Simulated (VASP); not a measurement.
# Rh (I4/mmm) in VASP: a series of runs

Runs on Rh. Level: PBE. Tasks: single point.

Everything below comes from runs of VASP 6.6.1. Logs are shortened: lines on timing, memory, paths and dates and some standing lists are left out, and cuts for length are marked.

## (1) The cell of the first run

It takes space group I4/mmm (No. 139, tetragonal). Conventional cell: a = 2.824 Å, b = 2.824 Å, c = 3.708 Å, α = 90.00°, β = 90.00°, γ = 90.00°. Within 3.8 Å of Rh (site symmetry 4/mmm) lie 14 Rh at 2.72 to 3.71 Å.

## (2) Single point, PBE (strain +0.050 along x and y, -0.025 along z)

INCAR

```
PREC = Accurate
ENCUT = 520
EDIFF = 1E-6
ISMEAR = 0
SIGMA = 0.15
LREAL = False
LASPH = True
NELM = 100
ALGO = Fast
ISIF = 2
LWAVE = False
LCHARG = False
GGA = PE
NBANDS = 14
```

KPOINTS

```
Automatic mesh
0
Gamma
  22 22 22
```

POSCAR

```
Rh
1.0
    0.0000000000      1.9966275000      1.8540112500
    1.9966275000      0.0000000000      1.8540112500
    1.9966275000      1.9966275000      0.0000000000
Rh
1
Direct
    0.0000000000      0.0000000000      0.0000000000
```

Potentials or basis: VASP PAW PBE potentials, release 64 (Rh_pv).

Run with:

```bash
$ cat potpaw_PBE.64/Rh_pv/POTCAR > POTCAR
$ mpirun -np 1 vasp_std > vasp.out
```

OUTCAR:

```text
PREC = Accurate
   ENCUT = 520
   EDIFF = 1E-6
   ISMEAR = 0
   LREAL = False
   LASPH = True
   NELM = 100
   ISIF = 2
   GGA = PE

 ion  position               nearest neighbor table
   1  0.000  0.000  0.000-

  LATTYP: Found a body centered tetragonal cell.
 ALAT       =     2.8236576895
 C/A-ratio  =     1.3131983079

  Lattice vectors:

 A1 = (   0.0000000000,  -1.9966275000,  -1.8540112500)
 A2 = (   0.0000000000,   1.9966275000,  -1.8540112500)
 A3 = (   1.9966275000,   0.0000000000,   1.8540112500)

Analysis of symmetry for initial positions (statically):
=====================================================================
 Subroutine PRICEL returns:
 Original cell was already a primitive cell.

 Routine SETGRP: Setting up the symmetry group for a
 body centered tetragonal supercell.

 Subroutine GETGRP returns: Found 16 space group operations
 (whereof 16 operations were pure point group operations)
 out of a pool of 16 trial point group operations.

The static configuration has the point symmetry D_4h.

Analysis of symmetry for dynamics (positions and initial velocities):
=====================================================================
 Subroutine PRICEL returns:
 Original cell was already a primitive cell.

 Routine SETGRP: Setting up the symmetry group for a
 body centered tetragonal supercell.

 Subroutine GETGRP returns: Found 16 space group operations
 (whereof 16 operations were pure point group operations)
 out of a pool of 16 trial point group operations.

The dynamic configuration has the point symmetry D_4h.

 Subroutine INISYM returns: Found 16 space group operations
 (whereof 16 operations are pure point group operations),
 and found     1 'primitive' translations

----------------------------------------------------------------------------------------

                                     Primitive cell

  volume of cell :      14.7821

  direct lattice vectors                    reciprocal lattice vectors
     0.000000000  1.996627500  1.854011250    -0.250422275  0.250422275  0.269685526
     1.996627500  0.000000000  1.854011250     0.250422275 -0.250422275  0.269685526
     1.996627500  1.996627500  0.000000000     0.250422275  0.250422275 -0.269685526

  length of vectors
     2.724679631  2.724679631  2.823657690     0.445143701  0.445143701  0.445143701

  position of ions in fractional coordinates (direct lattice)
     0.000000000  0.000000000  0.000000000

  ion indices of the primitive-cell ions
   primitive index   ion index
                 1           1

----------------------------------------------------------------------------------------

 KPOINTS: Automatic mesh

Automatic generation of k-mesh.
 Grid dimensions read from file:
 generate k-points for:   22   22   22

 Generating k-lattice:

  Cartesian coordinates                     Fractional coordinates (reciprocal lattice)
    -0.011382831  0.011382831  0.012258433     0.045454545  0.000000000  0.000000000
     0.011382831 -0.011382831  0.012258433     0.000000000  0.045454545  0.000000000
     0.011382831  0.011382831 -0.012258433    -0.000000000 -0.000000000  0.045454545

  Length of vectors
     0.020233805  0.020233805  0.020233805

  Shift w.r.t. Gamma in fractional coordinates (k-lattice)
     0.000000000  0.000000000  0.000000000

 Subroutine IBZKPT returns following result:
 ===========================================

 Found    834 irreducible k-points:

 Following reciprocal coordinates:
            Coordinates               Weight
  0.000000  0.000000  0.000000      1.000000
  0.045455  0.000000  0.000000      8.000000
  0.090909  0.000000  0.000000      8.000000
  0.136364  0.000000  0.000000      8.000000
  0.181818  0.000000  0.000000      8.000000
  0.227273 -0.000000  0.000000      8.000000
[... 16 lines left out ...]
  0.500000  0.045455  0.000000      8.000000
 -0.454545  0.045455  0.000000      8.000000
 [... further k-points ...]
   k-points           NKPTS =    834   k-points in BZ     NKDIM =    834   number of bands    NBANDS=     14
   number of dos      NEDOS =    301   number of ions     NIONS =      1
   total plane-waves  NPLWV =   9600
   dimension x,y,z NGX =    20 NGY =   20 NGZ =   24
   dimension x,y,z NGXF=    40 NGYF=   40 NGZF=   48
   ions per type =               1
   NGX,Y,Z   is equivalent  to a cutoff of  12.20, 12.20, 14.13 a.u.
   NGXF,Y,Z  is equivalent  to a cutoff of  24.41, 24.41, 28.26 a.u.
 SYSTEM =  unknown system
   PREC   = accura    normal or accurate (medium, high low for compatibility)
   ISTART =      0    job   : 0-new  1-cont  2-samecut
   ICHARG =      2    charge: 1-file 2-atom 10-const
   ISPIN  =      1    spin polarized calculation?
   LNONCOLLINEAR =      F non collinear calculations
   LSORBIT =      F    spin-orbit coupling
   LASPH  =      T    aspherical Exc in radial PAW
   ENCUT  =  520.0 eV  38.22 Ry    6.18 a.u.   5.07  5.07  5.25*2*pi/ulx,y,z
   NELM   =    100;   NELMIN=  2; NELMDL= -5     # of ELM steps
   EDIFF  = 0.1E-05   stopping-criterion for ELM
   LREAL  =      F    real-space projection
   EDIFFG = 0.1E-04   stopping-criterion for IOM
   NSW    =      0    number of steps for IOM
   IBRION =     -1    ionic relax: 0-MD 1-quasi-New 2-CG
   NFREE  =      0    steps in history (QN), initial steepest desc. (CG)
   ISIF   =      2    stress and relaxation
   ISYM   =      2    0-nonsym 1-usesym 2-fastsym
   POTIM  = 0.5000    time-step for ionic-motion
   TEBEG  =    0.0;   TEEND  =   0.0 temperature during run
   PSTRESS=    0.0 pullay stress
   NELECT =      15.0000    total number of electrons
   NUPDOWN=      -1.0000    fix difference up-down
   EMIN   =  10.00;   EMAX   =-10.00  energy-range for DOS
   EFERMI =   0.00;   METHOD = LEGACY
   ISMEAR =     0;   SIGMA  =   0.15  broadening in eV -4-tet -1-fermi 0-gaus
   EFERMI_NEDOS =   21; number of points for ismear=-14 and -15
   IALGO  =     68    algorithm
   IMIX   =      4    mixing-type and parameters
     AMIX     =   0.40;   BMIX     =  1.00
     AMIX_MAG =   1.60;   BMIX_MAG =  1.00
  volume/ion in A,a.u.               =      14.78        99.75
  Fermi-wavevector in a.u.,A,eV,Ry     =   1.645103  3.108794 36.822317  2.706364
  Thomas-Fermi vector in A             =   2.734957
   LORBIT       =      0    0 simple, 1 ext, 2 COOP (PROOUT), +10 PAW based schemes
   GGA     = PE    functional components
   LHFCALC =     F    Hartree Fock is set to
   AEXX    =    0.0000 exact exchange contribution
   IVDW    =     0    specifies the selected vdW correction
   LEPSILON=     F    determine dielectric tensor
   LRPA    =     F    only Hartree local field effects (RPA)
 non-spin polarized calculation
 RMM-DIIS sequential band-by-band and
 Gauss-broadening in eV      SIGMA  =   0.15
  energy-cutoff  :      520.00
  volume of cell :       14.78
 maximum number of plane-waves:       426
   NGX = 11   NGY = 11   NGZ = 11

 number of electron      14.9999996 magnetization

 Free energy of the ion-electron system (eV)
  ---------------------------------------------------
  ext. energy  EPLUGINS =         0.00000000
  ---------------------------------------------------
  free energy    TOTEN  =        -7.20781379 eV

  energy without entropy =       -7.19036427  energy(sigma->0) =       -7.19908903

 E-fermi :  10.6060     XC(G=0): -13.5673

 val. band max:       10.6050968293   @ k =  -0.2727   0.1364   0.3182
 cond. band min:      10.6061191171   @ k =   0.3182   0.0455   0.1818
 fundamental gap:      0.0010222878
 Fermi energy:        10.6060338932

 k-point     1 :       0.0000    0.0000    0.0000
  band No.  band energies     occupation
      1     -35.6355      2.00000
      2     -35.6355      2.00000
      3     -35.5969      2.00000
      4       3.1911      2.00000
      5       7.6788      2.00000
      6       7.6788      2.00000
      7       8.3529      2.00000
      8       9.2962      2.00000
      9      10.1066      2.00000
     10      26.7367      0.00000
     11      31.0205      0.00000
     12      31.0205      0.00000
     13      31.3862      0.00000
     14      33.1684      0.00000

 k-point     2 :       0.0455    0.0000    0.0000
  band No.  band energies     occupation
      1     -35.6437      2.00000
      2     -35.6377      2.00000
      3     -35.6016      2.00000
      4       3.2694      2.00000
      5       7.6727      2.00000
      6       7.7082      2.00000
      7       8.3542      2.00000
      8       9.2877      2.00000
      9      10.0844      2.00000
     10      26.8399      0.00000
     11      30.7833      0.00000
     12      31.1270      0.00000
     13      31.3868      0.00000
     14      32.9880      0.00000

 k-point     3 :       0.0909    0.0000    0.0000
  band No.  band energies     occupation
      1     -35.6730      2.00000
      2     -35.6443      2.00000
      3     -35.6099      2.00000
      4       3.4985      2.00000
      5       7.6449      2.00000
      6       7.7858      2.00000
      7       8.3724      2.00000
      8       9.2737      2.00000
      9      10.0258      2.00000
     10      27.1213      0.00000
     11      29.9920      0.00000
     12      31.3871      0.00000
     13      31.4394      0.00000
     14      32.9518      0.00000
[... 324 lines left out ...]
 k-point    23 :       0.5000    0.0455    0.0000
  band No.  band energies     occupation
      1     -36.1887      2.00000
      2     -35.7491      2.00000
      3     -35.6682      2.00000
      4       5.1450      2.00000
      5       7.5016      2.00000
      6       8.1543      2.00000
      7      10.3280      1.99125
      8      11.3122      0.00000
      9      12.0802      0.00000
     10      18.6073      0.00000
     11      26.1338      0.00000
     12      30.4157      0.00000
     13      31.3865      0.00000
     14      31.8688      0.00000

 k-point    24 :      -0.4545    0.0455    0.0000
  band No.  band energies     occupation
      1     -36.1829      2.00000
      2     -35.7461      2.00000
      3     -35.6699      2.00000
      4       5.1538      2.00000
      5       7.5056      2.00000
      6       8.1539      2.00000
      7      10.3504      1.98406
      8      11.2154      0.00000
      9      11.9475      0.00000
     10      18.8068      0.00000
     11      26.1755      0.00000
     12      30.6814      0.00000
     13      31.3861      0.00000
     14      31.7086      0.00000

 [... further k-points ...]

------------------------ aborting loop because EDIFF is reached ----------------------------------------

  FORCE on cell =-STRESS in cart. coord.  units (eV):
  Direction    XX          YY          ZZ          XY          YZ          ZX
  --------------------------------------------------------------------------------------
  -------------------------------------------------------------------------------------
  Total       -1.4085411     -1.4085411     -0.1739266      0.0000000     -0.0000000     -0.0000000
  in kB     -152.6664614   -152.6664614    -18.8512441      0.0000000     -0.0000000     -0.0000000
  external PRESSURE =    -108.0613889 kB  Pullay stress =       0.0000000 kB

 VOLUME and BASIS-vectors are now :
 -----------------------------------------------------------------------------
  energy-cutoff  :      520.00
  volume of cell :       14.78
      direct lattice vectors                 reciprocal lattice vectors
     0.000000000  1.996627500  1.854011250    -0.250422275  0.250422275  0.269685526
     1.996627500  0.000000000  1.854011250     0.250422275 -0.250422275  0.269685526
     1.996627500  1.996627500  0.000000000     0.250422275  0.250422275 -0.269685526

 POSITION                                       TOTAL-FORCE (eV/Angst)
 -----------------------------------------------------------------------------------
      0.00000      0.00000      0.00000        -0.000000     -0.000000      0.000000
 -----------------------------------------------------------------------------------
    total drift:                                0.000000     -0.000000      0.000000

  FREE ENERGIE OF THE ION-ELECTRON SYSTEM (eV)
  ---------------------------------------------------
  free  energy   TOTEN  =        -7.2078137856 eV

  energy  without entropy=       -7.1903642674  energy(sigma->0) =       -7.19908903
```

Run time: 56 s. Hardware: 1 thread of Intel Xeon 6975P-C (Granite Rapids), shared host; peak memory 0.26 GiB.

What came out:

- Free energy: -7.2078 eV
- Pressure: -10.8 GPa
- Band gap on the k mesh: zero (an odd number of electrons rules out a gap without spin polarisation)

Stress tensor (GPa, compression positive):
```
-15.27   0.00   0.00
  0.00 -15.27   0.00
  0.00   0.00  -1.89
```

Caveat: the cell differs from its parent crystal (strain +0.050 along x and y, -0.025 along z); the stress differs along the axes, from -15 to -2 GPa.

## (3) Single point, PBE (strain +0.050 along x and y, +0.000 along z)

INCAR

```
  PREC = Accurate
  ENCUT = 520
  EDIFF = 1E-6
  ISMEAR = 0
  SIGMA = 0.15
  LREAL = False
  LASPH = True
  NELM = 60
  ALGO = Fast
  ISIF = 2
  LWAVE = False
  LCHARG = False
  GGA = PE
  NBANDS = 14
```

KPOINTS is that of step 2.

POSCAR

```
Rh
1.0
    0.0000000000      1.9966275000      1.9015500000
    1.9966275000      0.0000000000      1.9015500000
    1.9966275000      1.9966275000      0.0000000000
Rh
1
Direct
    0.0000000000      0.0000000000      0.0000000000
```

Potentials or basis: VASP PAW PBE potentials, release 64 (Rh_pv).

Run with:

```bash
$ cat potpaw_PBE.64/Rh_pv/POTCAR > POTCAR
$ mpirun -np 1 vasp_std > vasp.out
```

It took 54 s on 1 thread of Intel Xeon 6975P-C (Granite Rapids), shared host; peak memory 0.27 GiB.

Results (log left out):

* Free energy: -7.1939 eV
* Pressure: -15.8 GPa
* Band gap on the k mesh: zero (an odd number of electrons rules out a gap without spin polarisation)

Stress tensor (GPa, compression positive):
```
-18.59   0.00   0.00
  0.00 -18.59   0.00
  0.00   0.00 -10.10
```

Levels at points of the mesh, in eV from the Fermi level:
| k point | band 3 | band 4 | band 5 | band 6 | band 7 | band 8 | band 9 | band 10 | band 11 | band 12 |
| --- | --- | --- | --- | --- | --- | --- | --- | --- | --- | --- |
| (0.00, 0.00, 0.00) | -46.18 | -7.24 | -2.77 | -2.77 | -2.33 | -1.12 | -0.60 | 16.07 | 20.51 | 20.51 |
| (0.50, 0.00, 0.00) | -46.24 | -5.33 | -2.92 | -2.44 | 0.36 | 0.60 | 0.87 | 7.72 | 15.44 | 19.95 |
| (0.50, 0.50, 0.00) | -46.43 | -5.43 | -5.13 | 0.44 | 0.86 | 0.86 | 3.84 | 11.98 | 12.19 | 12.19 |
| (0.50, 0.00, 0.50) | -46.36 | -5.43 | -5.08 | 0.45 | 0.63 | 1.00 | 2.86 | 10.68 | 12.87 | 13.28 |

Caveat: the cell differs from its parent crystal (strain +0.050 along x and y, +0.000 along z); the stress differs along the axes, from -19 to -10 GPa.
